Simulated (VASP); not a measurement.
# CrGe2 (I4_1/amd) in VASP: single point with PBE

Aim: the single point of CrGe2 with PBE.

Everything below comes from runs of VASP 6.6.1. Logs are shortened: lines on timing, memory, paths and dates and some standing lists are left out, and cuts for length are marked.

## Step 1: The cell of the first run

The structure is tetragonal, space group I4_1/amd (No. 141). The conventional cell has a = 3.736 Å, b = 3.736 Å, c = 12.324 Å, α = 90.00°, β = 90.00°, γ = 90.00°. Within 2.9 Å of Ge (site symmetry 2mm) lie 3 Ge at 2.07 to 2.12 Å and 6 Cr at 2.77 to 2.84 Å. Cr (site symmetry -4m2) has 12 Ge at 2.77 to 2.84 Å and 8 Cr at 3.60 to 3.74 Å within 3.8 Å.

## Step 2: Single point, PBE

The input, INCAR:

```
SYSTEM = CrGe2
PREC = Accurate ; ENCUT = 520
EDIFF = 1E-7 ; ISMEAR = -1
SIGMA = 0.1 ; LREAL = .False.
LASPH = .True. ; NELM = 100
ALGO = Normal ; ISIF = 2
LWAVE = .False. ; LCHARG = .False.
GGA = PE ; NBANDS = 49
```

The input, KPOINTS:

```
regular mesh
0
Gamma
  9 9 9
  0 0 0
```

The input, POSCAR:

```
CrGe2
1.0
    0.0000000000      3.7361640000      0.0000000000
    3.7361640000      0.0000000000      0.0000000000
    1.8680820000      1.8680820000     -6.1618080000
Ge Cr
4 2
Direct
    0.4160000000      0.4160000000      0.1680000000
    0.1660000000      0.6660000000      0.6680000000
    0.3340000000      0.8340000000      0.3320000000
    0.5840000000      0.5840000000      0.8320000000
    0.0000000000      0.0000000000      0.0000000000
    0.7500000000      0.2500000000      0.5000000000
```

Potentials or basis: VASP PAW PBE potentials, release 64 (Ge_d, Cr_pv).

Command:

```sh
> cat potpaw_PBE.64/Ge_d/POTCAR potpaw_PBE.64/Cr_pv/POTCAR > POTCAR
> mpirun -np 1 vasp_std > vasp.out
```

OUTCAR:

```text
SYSTEM = CrGe2
   PREC = Accurate
   ENCUT = 520
   EDIFF = 1E-7
   ISMEAR = -1
   LREAL = .False.
   LASPH = .True.
   NELM = 100
   ISIF = 2
   GGA = PE

 ion  position               nearest neighbor table
   1  0.416  0.416  0.168-   4 2.07   3 2.12   3 2.12   6 2.77   6 2.77   5 2.84   5 2.84   5 2.84
                             5 2.84
   2  0.166  0.666  0.668-   3 2.07   4 2.12   4 2.12   5 2.77   5 2.77   6 2.84   6 2.84   6 2.84
                             6 2.84
   3  0.334  0.834  0.332-   2 2.07   1 2.12   1 2.12   5 2.77   5 2.77   6 2.84   6 2.84   6 2.84
                             6 2.84
   4  0.584  0.584  0.832-   1 2.07   2 2.12   2 2.12   6 2.77   6 2.77   5 2.84   5 2.84   5 2.84
                             5 2.84
   5  0.000  0.000  0.000-   2 2.77   3 2.77   3 2.77   2 2.77   4 2.84   1 2.84   4 2.84   1 2.84
                             1 2.84   4 2.84   4 2.84   1 2.84
   6  0.750  0.250  0.500-   1 2.77   4 2.77   4 2.77   1 2.77   2 2.84   3 2.84   3 2.84   2 2.84
                             3 2.84   2 2.84   3 2.84   2 2.84

  LATTYP: Found a body centered tetragonal cell.
 ALAT       =     3.7361640000
 C/A-ratio  =     3.2984676262

  Lattice vectors:

 A1 = (  -1.8680820000,   1.8680820000,   6.1618080000)
 A2 = (   1.8680820000,  -1.8680820000,   6.1618080000)
 A3 = (   1.8680820000,   1.8680820000,  -6.1618080000)

Analysis of symmetry for initial positions (statically):
=====================================================================
 Subroutine PRICEL returns:
 Original cell was already a primitive cell.

 Routine SETGRP: Setting up the symmetry group for a
 body centered tetragonal supercell.

 Subroutine GETGRP returns: Found 16 space group operations
 (whereof  8 operations were pure point group operations)
 out of a pool of 16 trial point group operations.

The static configuration has the point symmetry D_2d.
 The point group associated with its full space group is D_4h.

Analysis of symmetry for dynamics (positions and initial velocities):
=====================================================================
 Subroutine PRICEL returns:
 Original cell was already a primitive cell.

 Routine SETGRP: Setting up the symmetry group for a
 body centered tetragonal supercell.

 Subroutine GETGRP returns: Found 16 space group operations
 (whereof  8 operations were pure point group operations)
 out of a pool of 16 trial point group operations.

The dynamic configuration has the point symmetry D_2d.
 The point group associated with its full space group is D_4h.

 Subroutine INISYM returns: Found 16 space group operations
 (whereof  8 operations are pure point group operations),
 and found     1 'primitive' translations

----------------------------------------------------------------------------------------

                                     Primitive cell

  volume of cell :      86.0122

  direct lattice vectors                    reciprocal lattice vectors
     0.000000000  3.736164000  0.000000000     0.000000000  0.267654204  0.081145015
     3.736164000  0.000000000  0.000000000     0.267654204  0.000000000  0.081145015
     1.868082000  1.868082000 -6.161808000     0.000000000  0.000000000 -0.162290029

  length of vectors
     3.736164000  3.736164000  6.704277630     0.279684261  0.279684261  0.162290029

  position of ions in fractional coordinates (direct lattice)
     0.416000000  0.416000000  0.168000000
     0.166000000  0.666000000  0.668000000
     0.334000000  0.834000000  0.332000000
     0.584000000  0.584000000  0.832000000
     0.000000000  0.000000000  0.000000000
     0.750000000  0.250000000  0.500000000

  ion indices of the primitive-cell ions
   primitive index   ion index
                 1           1
                 2           2
                 3           3
                 4           4
                 5           5
                 6           6

----------------------------------------------------------------------------------------

 KPOINTS: regular mesh

Automatic generation of k-mesh.
 Grid dimensions read from file:
 generate k-points for:    9    9    9

 Generating k-lattice:

  Cartesian coordinates                     Fractional coordinates (reciprocal lattice)
     0.000000000  0.029739356  0.009016113     0.111111111  0.000000000  0.000000000
     0.029739356  0.000000000  0.009016113     0.000000000  0.111111111  0.000000000
     0.000000000  0.000000000 -0.018032225     0.000000000  0.000000000  0.111111111

  Length of vectors
     0.031076029  0.031076029  0.018032225

  Shift w.r.t. Gamma in fractional coordinates (k-lattice)
     0.000000000  0.000000000  0.000000000

 Subroutine IBZKPT returns following result:
 ===========================================

 Found     75 irreducible k-points:

 Following reciprocal coordinates:
            Coordinates               Weight
  0.000000  0.000000  0.000000      1.000000
  0.111111  0.000000  0.000000      8.000000
  0.222222  0.000000  0.000000      8.000000
  0.333333  0.000000  0.000000      8.000000
  0.444444  0.000000  0.000000      8.000000
  0.111111  0.111111  0.000000      8.000000
[... 16 lines left out ...]
 -0.333333  0.333333  0.000000      4.000000
  0.444444  0.444444  0.000000      8.000000
 [... further k-points ...]
   k-points           NKPTS =     75   k-points in BZ     NKDIM =     75   number of bands    NBANDS=     49
   number of dos      NEDOS =    301   number of ions     NIONS =      6
   total plane-waves  NPLWV =  39200
   dimension x,y,z NGX =    28 NGY =   28 NGZ =   50
   dimension x,y,z NGXF=    56 NGYF=   56 NGZF=  100
   ions per type =               4   2
   NGX,Y,Z   is equivalent  to a cutoff of  12.46, 12.46, 12.40 a.u.
   NGXF,Y,Z  is equivalent  to a cutoff of  24.92, 24.92, 24.80 a.u.
 SYSTEM =  CrGe2
   PREC   = accura    normal or accurate (medium, high low for compatibility)
   ISTART =      0    job   : 0-new  1-cont  2-samecut
   ICHARG =      2    charge: 1-file 2-atom 10-const
   ISPIN  =      1    spin polarized calculation?
   LNONCOLLINEAR =      F non collinear calculations
   LSORBIT =      F    spin-orbit coupling
   LASPH  =      T    aspherical Exc in radial PAW
   ENCUT  =  520.0 eV  38.22 Ry    6.18 a.u.   6.95  6.95 12.47*2*pi/ulx,y,z
   NELM   =    100;   NELMIN=  2; NELMDL= -5     # of ELM steps
   EDIFF  = 0.1E-06   stopping-criterion for ELM
   LREAL  =      F    real-space projection
   EDIFFG = 0.1E-05   stopping-criterion for IOM
   NSW    =      0    number of steps for IOM
   IBRION =     -1    ionic relax: 0-MD 1-quasi-New 2-CG
   NFREE  =      0    steps in history (QN), initial steepest desc. (CG)
   ISIF   =      2    stress and relaxation
   ISYM   =      2    0-nonsym 1-usesym 2-fastsym
   POTIM  = 0.5000    time-step for ionic-motion
   TEBEG  =    0.0;   TEEND  =   0.0 temperature during run
   PSTRESS=    0.0 pullay stress
   NELECT =      80.0000    total number of electrons
   NUPDOWN=      -1.0000    fix difference up-down
   EMIN   =  10.00;   EMAX   =-10.00  energy-range for DOS
   EFERMI =   0.00;   METHOD = LEGACY
   ISMEAR =    -1;   SIGMA  =   0.10  broadening in eV -4-tet -1-fermi 0-gaus
   EFERMI_NEDOS =   21; number of points for ismear=-14 and -15
   IALGO  =     38    algorithm
   IMIX   =      4    mixing-type and parameters
     AMIX     =   0.40;   BMIX     =  1.00
     AMIX_MAG =   1.60;   BMIX_MAG =  1.00
  volume/ion in A,a.u.               =      14.34        96.74
  Fermi-wavevector in a.u.,A,eV,Ry     =   1.598030  3.019838 34.745179  2.553699
  Thomas-Fermi vector in A             =   2.695543
   LORBIT       =      0    0 simple, 1 ext, 2 COOP (PROOUT), +10 PAW based schemes
   GGA     = PE    functional components
   LHFCALC =     F    Hartree Fock is set to
   AEXX    =    0.0000 exact exchange contribution
   IVDW    =     0    specifies the selected vdW correction
   LEPSILON=     F    determine dielectric tensor
   LRPA    =     F    only Hartree local field effects (RPA)
 non-spin polarized calculation
  energy-cutoff  :      520.00
  volume of cell :       86.01
 maximum number of plane-waves:      2342
   NGX = 13   NGY = 13   NGZ = 25

 number of electron      79.9999978 magnetization

 Free energy of the ion-electron system (eV)
  ---------------------------------------------------
  ext. energy  EPLUGINS =         0.00000000
  ---------------------------------------------------
  free energy    TOTEN  =       -26.31380484 eV

  energy without entropy =      -25.93186094  energy(sigma->0) =      -26.12283289

 E-fermi :  10.0841     XC(G=0): -12.4666

 val. band max:       10.0840673909   @ k =  -0.1111   0.0000   0.4444
 cond. band min:      10.0854580340   @ k =   0.3333   0.2222   0.1111
 fundamental gap:      0.0013906431
 Fermi energy:        10.0841345472

 k-point     1 :       0.0000    0.0000    0.0000
  band No.  band energies     occupation
      1     -32.8893      2.00000
      2     -32.8703      2.00000
      3     -32.8336      2.00000
      4     -32.8336      2.00000
      5     -32.8321      2.00000
      6     -32.8321      2.00000
[... 41 lines left out ...]
     48      12.9807      0.00000
     49      13.9173      0.00000

 k-point     2 :       0.1111    0.0000    0.0000
  band No.  band energies     occupation
      1     -32.8888      2.00000
      2     -32.8707      2.00000
      3     -32.8346      2.00000
      4     -32.8336      2.00000
      5     -32.8332      2.00000
      6     -32.8319      2.00000
[... 41 lines left out ...]
     48      13.1260      0.00000
     49      13.9677      0.00000

 k-point     3 :       0.2222    0.0000    0.0000
  band No.  band energies     occupation
      1     -32.8873      2.00000
      2     -32.8717      2.00000
      3     -32.8372      2.00000
      4     -32.8360      2.00000
      5     -32.8336      2.00000
      6     -32.8315      2.00000
[... 1081 lines left out ...]
     48      13.4267      0.00000
     49      14.1565      0.00000

 k-point    24 :       0.4444    0.4444    0.0000
  band No.  band energies     occupation
      1     -32.8789      2.00000
      2     -32.8784      2.00000
      3     -32.8410      2.00000
      4     -32.8409      2.00000
      5     -32.8402      2.00000
      6     -32.8400      2.00000
[... 41 lines left out ...]
     48      12.7629      0.00000
     49      13.0878      0.00000

 [... further k-points ...]
[... 5 lines left out ...]
  --------------------------------------------------------------------------------------
  -------------------------------------------------------------------------------------
  Total       13.9152070     13.9152070     31.2679258      0.0000000      0.0000000      0.0000000
  in kB      259.2031224    259.2031224    582.4379042      0.0000000      0.0000000      0.0000000
  external PRESSURE =     366.9480497 kB  Pullay stress =       0.0000000 kB

 VOLUME and BASIS-vectors are now :
 -----------------------------------------------------------------------------
  energy-cutoff  :      520.00
  volume of cell :       86.01
      direct lattice vectors                 reciprocal lattice vectors
     0.000000000  3.736164000  0.000000000     0.000000000  0.267654204  0.081145015
     3.736164000  0.000000000  0.000000000     0.267654204  0.000000000  0.081145015
     1.868082000  1.868082000 -6.161808000     0.000000000  0.000000000 -0.162290029

 POSITION                                       TOTAL-FORCE (eV/Angst)
 -----------------------------------------------------------------------------------
      1.86808      1.86808     -1.03518         0.000000      0.000000     -1.383396
      3.73616      1.86808     -4.11609         0.000000      0.000000     -1.383396
      3.73616      1.86808     -2.04572        -0.000000     -0.000000      1.383396
      3.73616      3.73616     -5.12662        -0.000000     -0.000000      1.383396
      0.00000      0.00000      0.00000        -0.000000     -0.000000      0.000000
      1.86808      3.73616     -3.08090         0.000000      0.000000      0.000000
 -----------------------------------------------------------------------------------
    total drift:                                0.000000      0.000000     -0.000000

  FREE ENERGIE OF THE ION-ELECTRON SYSTEM (eV)
  ---------------------------------------------------
  free  energy   TOTEN  =       -26.3138048411 eV

  energy  without entropy=      -25.9318609358  energy(sigma->0) =      -26.12283289
```

Wall time 4.9 min (1 thread of Oxide Virtual Turin-like, shared host); peak memory 0.33 GiB.

Results:

```
Free energy            : -26.3138 eV
Pressure               : 36.7 GPa
Largest force          : 1.383 eV/Å
Band gap on the k mesh : zero (bands 40 and 41 overlap by 0.42 eV)
```

Forces in eV/Å, atoms in the order of the input:
```
Ge   0.000  0.000 -1.383
Ge   0.000  0.000 -1.383
Ge   0.000  0.000  1.383
Ge   0.000  0.000  1.383
Cr   0.000  0.000  0.000
Cr   0.000  0.000  0.000
```

Stress tensor (GPa, compression positive):
```
25.92  0.00  0.00
 0.00 25.92  0.00
 0.00  0.00 58.24
```

Levels at points of the mesh, in eV from the Fermi level:
```tsv
k point	band 36	band 37	band 38	band 39	band 40	band 41	band 42	band 43	band 44	band 45
(0.00, 0.00, 0.00)	-2.01	-0.94	-0.63	-0.36	-0.14	-0.14	0.26	0.32	0.46	0.46
```

Caveat: the stress differs along the axes, from 26 to 58 GPa; the run has no spin polarisation; forces of over 1 eV/Å act on the atoms, so gaps and moduli don't describe the material at rest.
